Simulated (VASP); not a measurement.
The system is Si.

```xyz
2
Lattice="0.0000 2.7185 2.7185 2.7185 0.0000 2.7185 2.7185 2.7185 0.0000" Properties=species:S:1:pos:R:3 pbc="T T T"
Si    2.7185    2.7185    2.7185
Si    4.0777    4.0777    4.0777
```

```yaml
Program: VASP 6.6.1
Task: relaxation of cell and atoms
Functional: LDA
Potentials_or_basis: VASP PAW LDA potentials, release 64 (Si)
Cutoff: 500 eV
k_mesh: 10 × 10 × 10
Occupations: gaussian, width 0.02 eV
Spin: no spin polarisation
```

At the start: pressure -1.8 GPa; volume 20.09 Å³/atom.

Problem. How do energy, volume and symmetry change on relaxing?

Solution. Over 3 steps the energy falls by 2.1 meV/atom and the volume is 19.71 Å³/atom (-1.9 %); space group Fd-3m (No. 227, to 0.1 Å) before and after.

Step by step:
```csv
step,energy change (eV),largest force (eV/Å),pressure (GPa),volume (Å³)
1,0.0000,0.0000,-1.76,40.18
2,-0.0021,0.0000,1.31,38.91
3,-0.0042,0.0000,0.00,39.43
```

Final structure:
```xyz
2
Lattice="0.0000 2.7014 2.7014 2.7014 0.0000 2.7014 2.7014 2.7014 0.0000" Properties=species:S:1:pos:R:3 pbc="T T T"
Si    2.7014    2.7014    2.7014
Si    4.0521    4.0521    4.0521
```

Timing: the LDA cell relaxation behind this (2 atoms in its input) needed 17 s (wall time) on one MPI rank of Intel Xeon 8481C. The command was `mpirun -np 1 vasp_std > vasp.out`. The host was shared with other jobs, which can slow a run.
